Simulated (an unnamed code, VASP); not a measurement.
**CaNb: VASP beside the unnamed code**

```
CELL_PARAMETERS angstrom
1.57065 0.90682 5.00281
-1.57065 0.90682 5.00281
0.00000 -1.81363 5.00281
ATOMIC_POSITIONS crystal
Ca 0.00000 0.00000 0.00000
Nb 0.50000 0.50000 0.50000
```

Alike in both runs: task relaxation of cell and atoms; functional PBE; k mesh 6 × 6 × 6; occupations gaussian, width 0.1 eV; no spin polarisation.

|  | VASP | unnamed code |
| --- | --- | --- |
| version | VASP 6.6.1 | unnamed code |
| potentials or method | VASP PAW PBE potentials, release 64 (Ca_sv, Nb_sv) | scalar-relativistic, plane waves, PAW |
| plane-wave cutoff (eV) | 600 | 420 |
| valence electrons in the cell | 23 | 23 |

|  | VASP | unnamed code | unnamed code less VASP |
| --- | --- | --- | --- |
| gap on the k mesh at the Fermi level, each at its own relaxed structure (eV) | none | none | - |
| relaxed volume (Å³/atom) | 23.78 | 23.70 | -0.074 |
| relaxed length of the cell vector where the two differ most in proportion (Å) | 5.921 | 5.915 | -0.0063 |

A gap of «none» marks a metal or a gap that the smearing closes.

The k mesh is coarse, so the values compare programs but aren't converged.

Run times:

|  | VASP | unnamed code |
| --- | --- | --- |
| wall time | not given | 11 s |
| run on | 1 core | 1 thread |
| processor | Intel Xeon 6975P-C (Granite Rapids) | Intel Xeon Platinum 8375C (Ice Lake) |
| launch command | `mpirun -np 1 vasp_std > vasp.out` | `dft run input.yaml --threads 1 --pin off --max-ram 2560MiB --backend cpu --events-out ev --progress --plain --runs-dir out` |

Each time is that of a single run on a host shared with other jobs, which can slow it. The unnamed code's time covers its whole relaxation, of 7 steps. The unnamed code was a development build.
